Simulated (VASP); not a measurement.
A run of VASP 6.6.1 is set up as follows.

The input INCAR:

```
SYSTEM = NbCd3
PREC = Accurate ; ENCUT = 520
EDIFF = 1E-6 ; ISMEAR = 0
SIGMA = 0.1 ; LREAL = .FALSE.
LASPH = .TRUE. ; NELM = 100
ALGO = Normal ; ISIF = 2
LWAVE = .FALSE. ; LCHARG = .FALSE.
GGA = PE ; NBANDS = 32
```

Contents of KPOINTS:

```
regular mesh
0
G
  6 6 6
  0 0 0
```

File POSCAR:

```
NbCd3
1.0
    4.1275770494      0.0297781177      0.0151699194
    0.0297781177      4.2166488315      0.0825767667
    0.0151699194      0.0825767667      4.2025931895
Nb Cd
1 3
Direct
   -0.0138188106      0.0402971497     -0.0160814235
    0.0222238346      0.5395228676      0.5031391358
    0.4628342000      0.0106915914      0.4784267595
    0.5358721514      0.5373569944     -0.0529967826
```

Potentials or basis: VASP PAW PBE potentials, release 64 (Nb_sv, Cd).

Command:

```console
$ cat potpaw_PBE.64/Nb_sv/POTCAR potpaw_PBE.64/Cd/POTCAR > POTCAR
$ mpirun -np 1 vasp_std > vasp.out
```

Q: Predict the pressure.

A: 13.8 GPa.

Q: What does it give for the largest force?

A: 1.720 eV/Å.

Forces in eV/Å, atoms in the order of the input:
```
Nb   0.584 -0.312  0.243
Cd  -0.593 -0.397 -1.144
Cd   1.009  0.980 -0.473
Cd  -1.000 -0.270  1.373
```

Caveat: forces of over 1 eV/Å act on the atoms, so gaps and moduli don't describe the material at rest.

The PBE single point behind this (4 atoms in its input) needed 82 s of wall time on one MPI rank of Intel Xeon Platinum 8488C (Sapphire Rapids). The host was shared, so the time is rough.
